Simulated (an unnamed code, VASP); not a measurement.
## One calculation of AgI, two programs

INCAR

```
ALGO     = Normal         # electronic algorithm
EDIFF    = 1E-7           # SCF threshold, eV
EDIFFG   = -0.001         # ionic threshold
ENCUT    = 500            # plane-wave cutoff, eV
GGA      = PE             # functional
GGA_COMPAT= False        
IBRION   = 2              # ionic algorithm
ISIF     = 3              # what is computed and relaxed
ISMEAR   = 0              # smearing method
LASPH    = True           # aspherical terms in the spheres
LCHARG   = False          # write CHGCAR
LREAL    = False          # projectors in reciprocal space
LWAVE    = False          # write WAVECAR
NELM     = 120            # most SCF steps
NELMIN   = 4            
NSW      = 80             # ionic steps
PREC     = Accurate       # precision mode
SIGMA    = 0.01           # smearing width, eV
```

File KPOINTS:

```
k-points
0
Gamma
  8 8 8
```

The input POSCAR:

```
AgI
1.0
   -2.3424442888      2.3424442888      3.3169320040
    2.3424442888     -2.3424442888      3.3169320040
    2.3424442888      2.3424442888     -3.3169320040
Ag I
1 1
Direct
    0.2500000000      0.7500000000      0.5000000000
    0.0000000000      0.0000000000      0.0000000000
```

Input for the unnamed code:

```yaml
crystal:
  lattice:
    - [-2.3424442888, 2.3424442888, 3.316932004]
    - [2.3424442888, -2.3424442888, 3.316932004]
    - [2.3424442888, 2.3424442888, -3.316932004]
  atoms:
    - { symbol: Ag, position: [0.25, 0.75, 0.5] }
    - { symbol: I, position: [0.0, 0.0, 0.0] }
basis:
  ecutwfc: 420
kpoints:
  mp_grid: { grid: [8, 8, 8] }
hamiltonian:
  xc: pbe
scf:
  occupations: { method: fixed }
output:
  forces: true
  stress: true
  eigenvalues: true
relax:
  adjacent_minimum: "off"
  f_tol: 0.001
  max_steps: 60
  cell: { stress_tol: 0.01 }
```

Alike in both runs: task relaxation of cell and atoms; functional PBE; k mesh 8 × 8 × 8; no spin polarisation.

```csv
,VASP,unnamed code
version,VASP 6.6.1,unnamed code
potentials or method,"VASP PAW PBE potentials, release 64 (Ag, I), cutoff 500 eV","scalar-relativistic, plane waves, PAW"
occupations,"gaussian, width 0.01 eV",fixed
valence electrons in the cell,18,36
```

|  | VASP | unnamed code | unnamed code less VASP |
| --- | --- | --- | --- |
| gap on the k mesh at the Fermi level, each at its own relaxed structure (eV) | 1.34 | 1.34 | -0.002 |
| relaxed volume (Å³/atom) | 36.33 | 36.40 | +0.069 |
| relaxed cell length with the largest relative difference (Å) | 4.685 | 4.688 | +0.0030 |

VASP's potentials hold 18 valence electrons a cell and the unnamed code's 36, so a difference there can come from the potentials and not from the codes.

Neither program's run includes spin-orbit coupling.
